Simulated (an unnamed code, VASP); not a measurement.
**PtS2: VASP beside the unnamed code**

Contents of INCAR:

```
SYSTEM = PtS2
ALGO = Normal ; DIPOL = 0.5 0.5 0.395
EDIFF = 1E-6 ; ENCUT = 400
GGA = PE ; GGA_COMPAT = .FALSE.
IDIPOL = 3 ; ISIF = 2
ISMEAR = 0 ; IVDW = 12
LASPH = .TRUE. ; LCHARG = .FALSE.
LDIPOL = .TRUE. ; LREAL = .FALSE.
LWAVE = .FALSE. ; NBANDS = 31
NELM = 120 ; NELMDL = -8
PREC = Accurate ; SIGMA = 0.05
```

Contents of KPOINTS:

```
k-points
0
G
  9 9 1
  0 0 0
```

Contents of POSCAR:

```
PtS2
1.0
    3.5412332590      0.0000000000      0.0000000000
   -1.7706166295      3.0667979630      0.0000000000
    0.0000000000      0.0000000000     22.4677897728
Pt S
2 4
Direct
    0.0000000000      0.0000000000      0.2555635201
    0.0000000000      0.5000000000      0.5348030425
    0.3333333333      0.6666666667      0.3108403166
    0.6666666667      0.3333333333      0.2002867236
    0.3333333333      1.1666666667      0.5900798390
    0.6666666667      0.8333333333      0.4795262460
```

Input for the unnamed code:

```yaml
crystal:
  lattice:
    - [3.541233259, 0.0, 0.0]
    - [-1.7706166295, 3.066797963, 0.0]
    - [0.0, 0.0, 22.4677897728]
  atoms:
    - { symbol: Pt, position: [0.0, 0.0, 0.2555635201] }
    - { symbol: S, position: [0.3333333333, 0.6666666667, 0.3108403166] }
    - { symbol: S, position: [0.6666666667, 0.3333333333, 0.2002867236] }
    - { symbol: Pt, position: [0.0, 0.5, 0.5348030425] }
    - { symbol: S, position: [0.3333333333, 1.1666666667, 0.590079839] }
    - { symbol: S, position: [0.6666666667, 0.8333333333, 0.479526246] }
basis:
  ecutwfc: 420
kpoints:
  mp_grid: { grid: [9, 9, 1] }
hamiltonian:
  xc: pbe
  dispersion: d3bj
scf:
  occupations: { method: gaussian, width: 0.05 }
output:
  forces: true
  eigenvalues: true
efield:
  axis: 3
  dipole_correction: true
  ramp_width: 0.04
```

Alike in both runs: task single point; functional PBE; dispersion D3(BJ); k mesh 9 × 9 × 1; occupations gaussian, width 0.05 eV; no spin polarisation.

```csv
,VASP,unnamed code
version,VASP 6.6.1,unnamed code
potentials or method,"VASP PAW PBE potentials, release 64 (Pt, S), cutoff 400 eV","scalar-relativistic, plane waves, PAW"
valence electrons in the cell,44,60
```

|  | VASP | unnamed code | unnamed code less VASP |
| --- | --- | --- | --- |
| gap on the k mesh at the Fermi level (eV) | 1.57 | 1.57 | -0.005 |
| least direct gap on the mesh (eV) | 1.67 | 1.66 | -0.005 |
| rms of the force components (eV/Å) | 0.022 | 0.023 | +0.0012 |

VASP's potentials hold 44 valence electrons a cell and the unnamed code's 60, so a difference there can come from the potentials and not from the codes.

Spin-orbit coupling is off throughout.

How long it took:

|  | VASP | unnamed code |
| --- | --- | --- |
| wall time | not given | 11 s |
| run on | 1 core | 4 threads |
| processor | Intel Xeon Platinum 8488C (Sapphire Rapids) | Arm Neoverse N1 |
| launch command | `mpirun -np 1 vasp_std > vasp.out` | `dft run input.yaml --threads 4 --pin off --max-ram 12288MiB --backend cpu --events-out ev --progress --plain --runs-dir out` |

Each run was timed once on a shared host, so it is rough. A run may also have computed things that aren't shown. The unnamed code was a development build.
